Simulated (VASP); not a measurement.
## W4C: single point with PBE

W4C, a slab with vacuum:

```
W C
1.0
     3.18370    0.00000    0.00000
     0.00000    3.18370    0.00000
     0.00000    0.00000   20.14258
W C
4 1
Direct
  0.50000 0.50000 0.19858
  0.00000 0.00000 0.27761
  0.50000 0.50000 0.35995
  0.00000 0.00000 0.42907
  0.12500 0.37500 0.49570
```

```json
{"Program": "VASP 6.6.1", "Task": "single point", "Functional": "PBE", "Potentials or basis": "VASP PAW PBE potentials, release 64 (W_sv, C)", "Cutoff": "520 eV", "k mesh": "8 × 8 × 1", "Occupations": "gaussian, width 0.1 eV", "Spin": "no spin polarisation", "Dipole correction": "yes", "Further INCAR settings": "ALGO = Normal; EDIFF = 1e-06; NBANDS = 38"}
```

The largest force is 3.284 eV/Å. The band gap on the k mesh is zero (bands 30 and 31 overlap by 0.87 eV).

Forces in eV/Å, atoms in the order of the input:
```
W   -0.022 -0.067  2.053
W    0.153  0.186 -2.017
W   -0.540 -0.293 -2.009
W   -0.263 -2.675  1.886
C    0.672  2.848  0.086
```

Levels at points of the mesh, in eV from the Fermi level:
| k point | band 27 | band 28 | band 29 | band 30 | band 31 | band 32 | band 33 | band 34 |
| --- | --- | --- | --- | --- | --- | --- | --- | --- |
| (0.00, 0.00, 0.00) | -0.93 | -0.82 | -0.49 | -0.31 | 0.19 | 0.40 | 0.75 | 0.86 |
| (0.50, 0.00, 0.00) | -1.35 | -0.80 | -0.52 | 0.16 | 0.42 | 0.81 | 1.04 | 1.23 |
| (0.00, 0.50, 0.00) | -1.38 | -0.66 | -0.60 | -0.07 | 0.29 | 0.58 | 1.09 | 1.56 |
| (0.50, 0.50, 0.00) | -1.30 | -1.01 | -0.10 | 0.65 | 1.88 | 2.06 | 2.11 | 2.51 |

Wall time 2.7 min on 1 thread of Intel(R) Xeon(R) 6975P-C (Granite Rapids) (shared host), peak memory 0.39 GiB.

Caveat: spin-orbit coupling is left out, which moves the levels of the heavy elements.
